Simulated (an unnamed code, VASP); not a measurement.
**Al9H in VASP and in the unnamed code**

The input INCAR:

```
PREC     = Accurate       # precision mode
ENCUT    = 520            # plane-wave cutoff, eV
EDIFF    = 1E-6           # SCF threshold, eV
ISMEAR   = 0              # smearing method
SIGMA    = 0.1            # smearing width, eV
LREAL    = False          # projectors in reciprocal space
LASPH    = True           # aspherical terms in the spheres
NELM     = 80             # most SCF steps
ALGO     = Normal         # electronic algorithm
ISIF     = 2              # what is computed and relaxed
LWAVE    = False          # write WAVECAR
LCHARG   = False          # write CHGCAR
LDIPOL   = True         
IDIPOL   = 3            
DIPOL    = 0.5 0.5 0.311
GGA      = PE             # functional
NBANDS   = 25             # bands
```

KPOINTS

```
regular mesh
0
Gamma
  9 3 1
```

The input POSCAR:

```
Al9H
1.0
    2.8543223330      0.0000000000      0.0000000000
   -1.4271611665      9.7033329366      0.0000000000
    0.0000000000      0.0000000000     21.7902708969
Al H
9 1
Direct
    0.5324485604      0.0648971207      0.1835681630
    0.6709687938      0.3419375876      0.2292758741
    0.2986728405      0.5973456810      0.2384174163
    0.9263768872      0.8527537744      0.2475589585
    0.0639738222      0.1277383808      0.2937147080
    0.1995905480      0.4042696935      0.3452583266
    0.8288544886      0.6597110299      0.3524478004
    0.4526361687      0.9111292155      0.3607640453
    0.5925232094      0.1814597089      0.4034034702
    1.4675232094      1.0564597089      0.4575560783
```

Input for the unnamed code:

```yaml
crystal:
  lattice:
    - [2.854322333, 0.0, 0.0]
    - [-1.4271611665, 9.7033329366, 0.0]
    - [0.0, 0.0, 21.7902708969]
  atoms:
    - { symbol: Al, position: [0.5324485604, 0.0648971207, 0.183568163] }
    - { symbol: Al, position: [0.6709687938, 0.3419375876, 0.2292758741] }
    - { symbol: Al, position: [0.2986728405, 0.597345681, 0.2384174163] }
    - { symbol: Al, position: [0.9263768872, 0.8527537744, 0.2475589585] }
    - { symbol: Al, position: [0.0639738222, 0.1277383808, 0.293714708] }
    - { symbol: Al, position: [0.199590548, 0.4042696935, 0.3452583266] }
    - { symbol: Al, position: [0.8288544886, 0.6597110299, 0.3524478004] }
    - { symbol: Al, position: [0.4526361687, 0.9111292155, 0.3607640453] }
    - { symbol: Al, position: [0.5925232094, 0.1814597089, 0.4034034702] }
    - { symbol: H, position: [1.4675232094, 1.0564597089, 0.4575560783] }
basis:
  ecutwfc: 420
kpoints:
  mp_grid: { grid: [9, 3, 1] }
hamiltonian:
  xc: pbe
scf:
  occupations: { method: gaussian, width: 0.1 }
output:
  forces: true
  eigenvalues: true
  write_density: true
  write_potential: true
  elf: true
  volumetric_format: npy
efield:
  axis: 3
  dipole_correction: true
  ramp_width: 0.04
```

Alike in both runs: task single point; functional PBE; k mesh 9 × 3 × 1; occupations gaussian, width 0.1 eV; no spin polarisation.

|  | VASP | unnamed code |
| --- | --- | --- |
| version | VASP 6.6.1 | unnamed code |
| potentials or method | VASP PAW PBE potentials, release 64 (Al, H) | scalar-relativistic, plane waves, PAW |
| plane-wave cutoff (eV) | 520 | 420 |
| valence electrons in the cell | 28 | 28 |

VASP gave:

```
gap on the k mesh at the Fermi level (eV) : none
rms of the force components (eV/Å)        : 0.164
```

Question: What did the unnamed code give for the same quantities?

Answer: gap on the k mesh at the Fermi level (eV): none; rms of the force components (eV/Å): 0.163.

Atom by atom the forces differ by 0.001 eV/Å (rms over components). A gap of «none» marks a metal or a gap that the smearing closes. The unnamed code's warnings: xc potential rough in thin density.

Run times:

- unnamed code: 16 s of wall time on 1 thread of an Intel Xeon 6975P-C (Granite Rapids), started by `dft run input.yaml --threads 1 --pin off --max-ram 3072MiB --backend cpu --events-out ev --progress --plain --runs-dir out`.

Each run was timed once on a shared host, so it is rough. A time includes anything else that the run computed. The unnamed code was a development build. These times show the scale of the cost.
